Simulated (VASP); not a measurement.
# Pd in VASP: notebook

The runs below take Pd through single point, relaxation of cell and atoms, with PBE, PBE0.

Program: VASP 6.6.1. These are calculated values, not measurements. Logs are shortened: lines on timing, memory, paths and dates and some standing lists are left out, and cuts for length are marked.

## Step 1: The cell of the first run

Symmetry: I4/mmm, No. 139, tetragonal system. The conventional cell has a = 2.792 Å, b = 2.792 Å, c = 3.935 Å, α = 90.00°, β = 90.00°, γ = 90.00°. Pd (site symmetry 4/mmm) has 12 Pd at 2.79 Å within 3.7 Å.

## Step 2: Single point, PBE, collinear spin

Contents of INCAR:

```
  PREC = Accurate
  ENCUT = 520
  EDIFF = 1E-6
  ISMEAR = -1
  SIGMA = 0.05
  LREAL = F
  LASPH = T
  NELM = 150
  ALGO = Normal
  ISIF = 2
  LWAVE = F
  LCHARG = F
  ISPIN = 2
  MAGMOM = 0.5 -0.5
  LORBIT = 11
  LMAXMIX = 4
  GGA = PE
  NBANDS = 21
```

Contents of KPOINTS:

```
regular mesh
0
Gamma
  18 18 13
```

Contents of POSCAR:

```
Pd
1.0
    2.7920507358      0.0000000000      0.0000000000
    0.0000000000      2.7920507358      0.0000000000
    0.0000000000      0.0000000000      3.9345298848
Pd
2
Direct
    1.0000000000      1.0000000000      0.0000000000
    0.5000000000      0.5000000000      0.5000000000
```

Potentials or basis: VASP PAW PBE potentials, release 64 (Pd).

Command:

```console
$ cat potpaw_PBE.64/Pd/POTCAR > POTCAR
$ mpirun -np 1 vasp_std > vasp.out
```

OUTCAR:

```text
PREC = Accurate
   ENCUT = 520
   EDIFF = 1E-6
   ISMEAR = -1
   LREAL = F
   LASPH = T
   NELM = 150
   ISIF = 2
   ISPIN = 2
   LORBIT = 11
   GGA = PE

 ion  position               nearest neighbor table
   1  0.000  0.000  0.000-   2 2.79   2 2.79   2 2.79   2 2.79   2 2.79   2 2.79   2 2.79   2 2.79

   2  0.500  0.500  0.500-   1 2.79   1 2.79   1 2.79   1 2.79   1 2.79   1 2.79   1 2.79   1 2.79

  LATTYP: Found a simple tetragonal cell.
 ALAT       =     2.7920507358
 C/A-ratio  =     1.4091899672

  Lattice vectors:

 A1 = (   2.7920507358,   0.0000000000,   0.0000000000)
 A2 = (   0.0000000000,   2.7920507358,   0.0000000000)
 A3 = (   0.0000000000,   0.0000000000,   3.9345298848)

Analysis of symmetry for initial positions (statically):
=====================================================================
 Subroutine PRICEL returns following result:

  LATTYP: Found a body centered tetragonal cell.
 ALAT       =     2.7920507358
 C/A-ratio  =     1.4091899672

  Lattice vectors:

 A1 = (  -1.3960253679,  -1.3960253679,  -1.9672649424)
 A2 = (   1.3960253679,   1.3960253679,  -1.9672649424)
 A3 = (   1.3960253679,  -1.3960253679,   1.9672649424)

   2 primitive cells build up your supercell.

 Routine SETGRP: Setting up the symmetry group for a
 simple tetragonal supercell.

 Subroutine GETGRP returns: Found 16 space group operations
 (whereof 16 operations were pure point group operations)
 out of a pool of 16 trial point group operations.

The static configuration has the point symmetry D_4h.

Analysis of symmetry for dynamics (positions and initial velocities):
=====================================================================
 Subroutine PRICEL returns following result:

  LATTYP: Found a body centered tetragonal cell.
 ALAT       =     2.7920507358
 C/A-ratio  =     1.4091899672

  Lattice vectors:

 A1 = (  -1.3960253679,  -1.3960253679,  -1.9672649424)
 A2 = (   1.3960253679,   1.3960253679,  -1.9672649424)
 A3 = (   1.3960253679,  -1.3960253679,   1.9672649424)

   2 primitive cells build up your supercell.

 Routine SETGRP: Setting up the symmetry group for a
 simple tetragonal supercell.

 Subroutine GETGRP returns: Found 16 space group operations
 (whereof 16 operations were pure point group operations)
 out of a pool of 16 trial point group operations.

The dynamic configuration has the point symmetry D_4h.

Analysis of structural, dynamic, and magnetic symmetry:
=====================================================================
 Subroutine PRICEL returns following result:

  LATTYP: Found a body centered tetragonal cell.
 ALAT       =     2.7920507358
 C/A-ratio  =     1.4091899672

  Lattice vectors:

 A1 = (  -1.3960253679,  -1.3960253679,  -1.9672649424)
 A2 = (   1.3960253679,   1.3960253679,  -1.9672649424)
 A3 = (   1.3960253679,  -1.3960253679,   1.9672649424)

   2 primitive cells build up your supercell.

 Routine SETGRP: Setting up the symmetry group for a
 simple tetragonal supercell.

 Subroutine GETGRP returns: Found 16 space group operations
 (whereof 16 operations were pure point group operations)
 out of a pool of 16 trial point group operations.

The overall configuration has the point symmetry D_4h.

 Subroutine INISYM returns: Found 16 space group operations
 (whereof 16 operations are pure point group operations),
 and found     2 'primitive' translations

----------------------------------------------------------------------------------------

                                     Primitive cell

  volume of cell :      15.3359

  direct lattice vectors                    reciprocal lattice vectors
    -1.396025368 -1.396025368 -1.967264942     0.000000000 -0.358159681 -0.254159971
     1.396025368  1.396025368 -1.967264942     0.358159681  0.000000000 -0.254159971
     1.396025368 -1.396025368  1.967264942     0.358159681 -0.358159681  0.000000000

  length of vectors
     2.787096161  2.787096161  2.787096161     0.439176101  0.439176101  0.506514278

  position of ions in fractional coordinates (direct lattice)
     0.000000000  0.000000000  0.000000000

  ion indices of the primitive-cell ions
   primitive index   ion index
                 1           1

----------------------------------------------------------------------------------------

 KPOINTS: regular mesh

Automatic generation of k-mesh.
 Grid dimensions read from file:
 generate k-points for:   18   18   13

 Generating k-lattice:

  Cartesian coordinates                     Fractional coordinates (reciprocal lattice)
     0.019897760  0.000000000  0.000000000     0.055555556  0.000000000  0.000000000
     0.000000000  0.019897760  0.000000000     0.000000000  0.055555556  0.000000000
     0.000000000  0.000000000  0.019550767     0.000000000  0.000000000  0.076923077

  Length of vectors
     0.019897760  0.019897760  0.019550767

  Shift w.r.t. Gamma in fractional coordinates (k-lattice)
     0.000000000  0.000000000  0.000000000

 Subroutine IBZKPT returns following result:
 ===========================================

 Found    385 irreducible k-points:

 Following reciprocal coordinates:
            Coordinates               Weight
  0.000000  0.000000  0.000000      1.000000
  0.055556  0.000000  0.000000      4.000000
  0.111111  0.000000  0.000000      4.000000
  0.166667  0.000000  0.000000      4.000000
  0.222222  0.000000  0.000000      4.000000
  0.277778  0.000000  0.000000      4.000000
[... 16 lines left out ...]
  0.277778  0.111111  0.000000      8.000000
  0.333333  0.111111  0.000000      8.000000
 [... further k-points ...]
   k-points           NKPTS =    385   k-points in BZ     NKDIM =    385   number of bands    NBANDS=     21
   number of dos      NEDOS =    301   number of ions     NIONS =      2
   total plane-waves  NPLWV =  17280
   dimension x,y,z NGX =    24 NGY =   24 NGZ =   30
   dimension x,y,z NGXF=    48 NGYF=   48 NGZF=   60
   ions per type =               2
   NGX,Y,Z   is equivalent  to a cutoff of  14.29, 14.29, 12.68 a.u.
   NGXF,Y,Z  is equivalent  to a cutoff of  28.58, 28.58, 25.35 a.u.
 SYSTEM =  unknown system
   PREC   = accura    normal or accurate (medium, high low for compatibility)
   ISTART =      0    job   : 0-new  1-cont  2-samecut
   ICHARG =      2    charge: 1-file 2-atom 10-const
   ISPIN  =      2    spin polarized calculation?
   LNONCOLLINEAR =      F non collinear calculations
   LSORBIT =      F    spin-orbit coupling
   LASPH  =      T    aspherical Exc in radial PAW
   ENCUT  =  520.0 eV  38.22 Ry    6.18 a.u.   5.19  5.19  7.32*2*pi/ulx,y,z
   NELM   =    150;   NELMIN=  2; NELMDL= -5     # of ELM steps
   EDIFF  = 0.1E-05   stopping-criterion for ELM
   LREAL  =      F    real-space projection
   EDIFFG = 0.1E-04   stopping-criterion for IOM
   NSW    =      0    number of steps for IOM
   IBRION =     -1    ionic relax: 0-MD 1-quasi-New 2-CG
   NFREE  =      0    steps in history (QN), initial steepest desc. (CG)
   ISIF   =      2    stress and relaxation
   ISYM   =      2    0-nonsym 1-usesym 2-fastsym
   POTIM  = 0.5000    time-step for ionic-motion
   TEBEG  =    0.0;   TEEND  =   0.0 temperature during run
   PSTRESS=    0.0 pullay stress
   NELECT =      20.0000    total number of electrons
   NUPDOWN=      -1.0000    fix difference up-down
   EMIN   =  10.00;   EMAX   =-10.00  energy-range for DOS
   EFERMI =   0.00;   METHOD = LEGACY
   ISMEAR =    -1;   SIGMA  =   0.05  broadening in eV -4-tet -1-fermi 0-gaus
   EFERMI_NEDOS =   21; number of points for ismear=-14 and -15
   IALGO  =     38    algorithm
   IMIX   =      4    mixing-type and parameters
     AMIX     =   0.40;   BMIX     =  1.00
     AMIX_MAG =   1.60;   BMIX_MAG =  1.00
  volume/ion in A,a.u.               =      15.34       103.49
  Fermi-wavevector in a.u.,A,eV,Ry     =   1.419619  2.682690 27.420051  2.015317
  Thomas-Fermi vector in A             =   2.540620
   LORBIT       =     11    0 simple, 1 ext, 2 COOP (PROOUT), +10 PAW based schemes
   GGA     = PE    functional components
   LHFCALC =     F    Hartree Fock is set to
   AEXX    =    0.0000 exact exchange contribution
   IVDW    =     0    specifies the selected vdW correction
   LEPSILON=     F    determine dielectric tensor
   LRPA    =     F    only Hartree local field effects (RPA)
 spin polarized calculation
  energy-cutoff  :      520.00
  volume of cell :       30.67
 maximum number of plane-waves:       848
 NGX is ok and might be reduce to    24

 number of electron      20.0000008 magnetization       0.0000000

 number of electron      20.0000008 magnetization      -0.0000000

 Free energy of the ion-electron system (eV)
  ---------------------------------------------------
  ext. energy  EPLUGINS =         0.00000000
  ---------------------------------------------------
  free energy    TOTEN  =       -10.45528109 eV

  energy without entropy =      -10.41522924  energy(sigma->0) =      -10.43525516

 E-fermi :   9.1398     XC(G=0): -12.9429

 val. band max:        9.1385946776   @ k =   0.1667   0.0556   0.2308
 cond. band min:       9.1398079920   @ k =   0.2778   0.0000   0.3846
 fundamental gap:      0.0012133143
 Fermi energy:         9.1397969278

 spin component 1

 k-point     1 :       0.0000    0.0000    0.0000
  band No.  band energies     occupation
      1       2.2973      1.00000
      2       4.0698      1.00000
      3       4.3411      1.00000
      4       6.4622      1.00000
      5       6.4622      1.00000
      6       6.4939      1.00000
[... 565 lines left out ...]
     20      31.0768      0.00000
     21      34.9152      0.00000

 [... further k-points ...]

 spin component 2

 k-point     1 :       0.0000    0.0000    0.0000
  band No.  band energies     occupation
      1       2.2973      1.00000
      2       4.0698      1.00000
      3       4.3411      1.00000
      4       6.4622      1.00000
      5       6.4622      1.00000
      6       6.4939      1.00000
[... 565 lines left out ...]
     20      31.0768      0.00000
     21      34.9152      0.00000

 [... further k-points ...]

------------------------ aborting loop because EDIFF is reached ----------------------------------------

  FORCE on cell =-STRESS in cart. coord.  units (eV):
  Direction    XX          YY          ZZ          XY          YZ          ZX
  --------------------------------------------------------------------------------------
  -------------------------------------------------------------------------------------
  Total       -0.0939456     -0.0939456     -0.0599206      0.0000000      0.0000000      0.0000000
  in kB       -4.9073538     -4.9073538     -3.1300232      0.0000000      0.0000000      0.0000000
  external PRESSURE =      -4.3149103 kB  Pullay stress =       0.0000000 kB

 VOLUME and BASIS-vectors are now :
 -----------------------------------------------------------------------------
  energy-cutoff  :      520.00
  volume of cell :       30.67
      direct lattice vectors                 reciprocal lattice vectors
     2.792050736  0.000000000  0.000000000     0.358159681  0.000000000  0.000000000
     0.000000000  2.792050736  0.000000000     0.000000000  0.358159681  0.000000000
     0.000000000  0.000000000  3.934529885     0.000000000  0.000000000  0.254159971

 POSITION                                       TOTAL-FORCE (eV/Angst)
 -----------------------------------------------------------------------------------
      0.00000      0.00000      0.00000        -0.000000     -0.000000      0.000000
      1.39603      1.39603      1.96726         0.000000      0.000000     -0.000000
 -----------------------------------------------------------------------------------
    total drift:                                0.000000      0.000000     -0.000000

  FREE ENERGIE OF THE ION-ELECTRON SYSTEM (eV)
  ---------------------------------------------------
  free  energy   TOTEN  =       -10.4552810856 eV

  energy  without entropy=      -10.4152292400  energy(sigma->0) =      -10.43525516

 total charge

# of ion       s       p       d       tot
------------------------------------------
    1        0.470   0.437   8.455   9.363
    2        0.470   0.437   8.455   9.363
--------------------------------------------------
tot          0.940   0.875  16.910  18.725

 magnetization (x)

# of ion       s       p       d       tot
------------------------------------------
    1        0.000   0.000  -0.000   0.000
    2       -0.000  -0.000   0.000  -0.000
--------------------------------------------------
tot          0.000   0.000   0.000   0.000
```

Wall time 3.3 min (1 thread of AMD EPYC 9R45 (Zen 5), shared host); peak memory 0.39 GiB.

What came out:

| Property | Result |
| --- | --- |
| Free energy | -10.4553 eV |
| Pressure | -0.4 GPa |
| Band gap on the k mesh | zero (filled and empty bands overlap) |
| Net moment | 0.00 μB per cell |
| Valence electrons inside the program's atomic spheres | Pd 9.36 |

## Step 3: Single point, PBE0, collinear spin

Contents of POSCAR:

```
Pd
1.0
    0.0000000000      1.9737080100      1.9737080100
    1.9737080100      0.0000000000      1.9737080100
    1.9737080100      1.9737080100      0.0000000000
Pd
1
Direct
    0.0000000000      0.0000000000      0.0000000000
```

Contents of INCAR.step1:

```
SYSTEM = Pd
  PREC = Accurate
  ENCUT = 400
  EDIFF = 1E-5
  ISMEAR = -1
  SIGMA = 0.1
  LREAL = .False.
  LASPH = .True.
  NELM = 200
  ALGO = Normal
  ISIF = 2
  LWAVE = .True.
  LCHARG = .False.
  ISPIN = 2
  MAGMOM = 0.288
  LORBIT = 11
  LMAXMIX = 4
  GGA = PE
  NBANDS = 15
  GGA_COMPAT = .False.
```

Contents of INCAR.step2:

```
SYSTEM = Pd
  PREC = Accurate
  ENCUT = 400
  EDIFF = 1E-6
  ISMEAR = -1
  SIGMA = 0.1
  LREAL = .False.
  LASPH = .True.
  NELM = 200
  ALGO = Normal
  ISIF = 2
  LWAVE = .False.
  LCHARG = .False.
  ISPIN = 2
  MAGMOM = 0.288
  LORBIT = 11
  LMAXMIX = 4
  GGA = PE
  LHFCALC = .True.
  AEXX = 0.25
  PRECFOCK = Normal
  ISTART = 1
  NBANDS = 15
  GGA_COMPAT = .False.
```

Contents of KPOINTS:

```
Automatic mesh
0
Gamma
  7 7 7
  0 0 0
```

Potentials or basis: VASP PAW PBE potentials, release 64 (Pd).

Command:

```console
$ cat potpaw_PBE.64/Pd/POTCAR > POTCAR
$ cp INCAR.step1 INCAR
$ mpirun -np 1 vasp_std > vasp.out
$ cp INCAR.step2 INCAR
$ mpirun -np 1 vasp_std > vasp.out
```

OUTCAR:

```text
SYSTEM = Pd
   PREC = Accurate
   ENCUT = 400
   EDIFF = 1E-6
   ISMEAR = -1
   LREAL = .False.
   LASPH = .True.
   NELM = 200
   ISIF = 2
   ISPIN = 2
   LORBIT = 11
   GGA = PE
   LHFCALC = .True.
   AEXX = 0.25
   PRECFOCK = Normal
   ISTART = 1

 ion  position               nearest neighbor table
   1  0.000  0.000  0.000-

  LATTYP: Found a face centered cubic cell.
 ALAT       =     3.9474160200

  Lattice vectors:

[... 929 lines left out ...]
  --------------------------------------------------------------------------------------
  -------------------------------------------------------------------------------------
  Total       -0.5016553     -0.5016553     -0.5016553     -0.0000000      0.0000000      0.0000000
  in kB      -52.2681673    -52.2681673    -52.2681673     -0.0000000      0.0000000      0.0000000
  external PRESSURE =     -52.2681673 kB  Pullay stress =       0.0000000 kB

 VOLUME and BASIS-vectors are now :
 -----------------------------------------------------------------------------
  energy-cutoff  :      400.00
  volume of cell :       15.38
      direct lattice vectors                 reciprocal lattice vectors
     0.000000000  1.973708010  1.973708010    -0.253330279  0.253330279  0.253330279
     1.973708010  0.000000000  1.973708010     0.253330279 -0.253330279  0.253330279
     1.973708010  1.973708010  0.000000000     0.253330279  0.253330279 -0.253330279

 POSITION                                       TOTAL-FORCE (eV/Angst)
 -----------------------------------------------------------------------------------
      0.00000      0.00000      0.00000        -0.000000     -0.000000     -0.000000
 -----------------------------------------------------------------------------------
    total drift:                               -0.000000      0.000000      0.000000

  FREE ENERGIE OF THE ION-ELECTRON SYSTEM (eV)
  ---------------------------------------------------
  free  energy   TOTEN  =        -6.5783724801 eV

  energy  without entropy=       -6.5675112545  energy(sigma->0) =       -6.57294187

 total charge

# of ion       s       p       d       tot
------------------------------------------
    1        0.505   0.389   8.596   9.489

 magnetization (x)

# of ion       s       p       d       tot
------------------------------------------
    1       -0.002  -0.003   0.046   0.041
```

OUTCAR.step1:

```text
SYSTEM = Pd
   PREC = Accurate
   ENCUT = 400
   EDIFF = 1E-5
   ISMEAR = -1
   LREAL = .False.
   LASPH = .True.
   NELM = 200
   ISIF = 2
   ISPIN = 2
   LORBIT = 11
[... 952 lines left out ...]
    total drift:                                0.000000      0.000000     -0.000000

  FREE ENERGIE OF THE ION-ELECTRON SYSTEM (eV)
  ---------------------------------------------------
  free  energy   TOTEN  =        -5.2679069198 eV

  energy  without entropy=       -5.1992564770  energy(sigma->0) =       -5.23358170

 total charge

# of ion       s       p       d       tot
------------------------------------------
    1        0.467   0.425   8.471   9.363

 magnetization (x)

# of ion       s       p       d       tot
------------------------------------------
    1       -0.000  -0.001   0.030   0.029
```

OSZICAR.step1:

```text
N       E                     dE             d eps       ncg     rms          rms(c)
DAV:   1     0.393420367767E+02    0.39342E+02   -0.38225E+03  1208   0.468E+02
DAV:   2    -0.492663654557E+01   -0.44269E+02   -0.42600E+02  1543   0.138E+02
DAV:   3    -0.552481902341E+01   -0.59818E+00   -0.59649E+00  1550   0.163E+01
DAV:   4    -0.552665389406E+01   -0.18349E-02   -0.18348E-02  1432   0.948E-01
DAV:   5    -0.552666711647E+01   -0.13222E-04   -0.13223E-04  1587   0.717E-02    0.694E+00
DAV:   6    -0.527815413334E+01    0.24851E+00   -0.97675E-01  1662   0.616E+00    0.342E+00
DAV:   7    -0.527092082310E+01    0.72333E-02   -0.41139E-03  1496   0.438E-01    0.191E+00
DAV:   8    -0.526773061640E+01    0.31902E-02   -0.83086E-04  1669   0.155E-01    0.403E-01
DAV:   9    -0.526779988908E+01   -0.69273E-04   -0.59229E-05  1473   0.501E-02    0.394E-02
DAV:  10    -0.526781988732E+01   -0.19998E-04   -0.26358E-05  1334   0.280E-02    0.308E-02
DAV:  11    -0.526784365337E+01   -0.23766E-04   -0.30920E-05  1383   0.254E-02    0.234E-02
DAV:  12    -0.526785893080E+01   -0.15277E-04   -0.21255E-05  1237   0.215E-02    0.201E-02
DAV:  13    -0.526788730262E+01   -0.28372E-04   -0.16491E-04  1627   0.604E-02    0.140E-02
DAV:  14    -0.526790340436E+01   -0.16102E-04   -0.17981E-04  1711   0.624E-02    0.616E-03
DAV:  15    -0.526790691977E+01   -0.35154E-05   -0.15304E-05  1083   0.193E-02
   1 F= -.52679069E+01 E0= -.52335817E+01  d E =-.686504E-01  mag=    -0.0207
```

Run time: 20 min. Hardware: 1 thread of Intel Xeon Platinum 8259CL at 2.50GHz (Skylake/Cascade Lake), shared host; peak memory 0.14 GiB.

Results:

| Property | Result |
| --- | --- |
| Free energy | -6.5784 eV |
| Pressure | -5.2 GPa |
| Band gap on the k mesh | zero (filled and empty bands overlap) |
| Net moment | 0.04 μB per cell |
| Site moments | Pd +0.04 μB |
| Valence electrons inside the program's atomic spheres | Pd 9.49 |

Levels at points of the mesh, in eV from the Fermi level:
Spin up:
```csv
k point,band 1,band 2,band 3,band 4,band 5,band 6,band 7,band 8,band 9,band 10
"(0.00, 0.00, 0.00)",-7.58,-3.60,-3.60,-3.60,-2.15,-2.15,19.03,23.78,23.78,23.78
```
Spin down:
| k point | band 1 | band 2 | band 3 | band 4 | band 5 | band 6 | band 7 | band 8 | band 9 | band 10 |
| --- | --- | --- | --- | --- | --- | --- | --- | --- | --- | --- |
| (0.00, 0.00, 0.00) | -7.60 | -3.53 | -3.53 | -3.53 | -2.13 | -2.13 | 19.01 | 23.77 | 23.77 | 23.77 |

Caveat: the k points lie up to 0.39 Å⁻¹ apart, too coarse for converged energies and pressures of a metal; the PAW data sets were made with another functional, which shifts forces and pressure a little.

[end of part 1 of 2]

The gap in the log of VASP goes by the Fermi energy; the results here count the filled bands.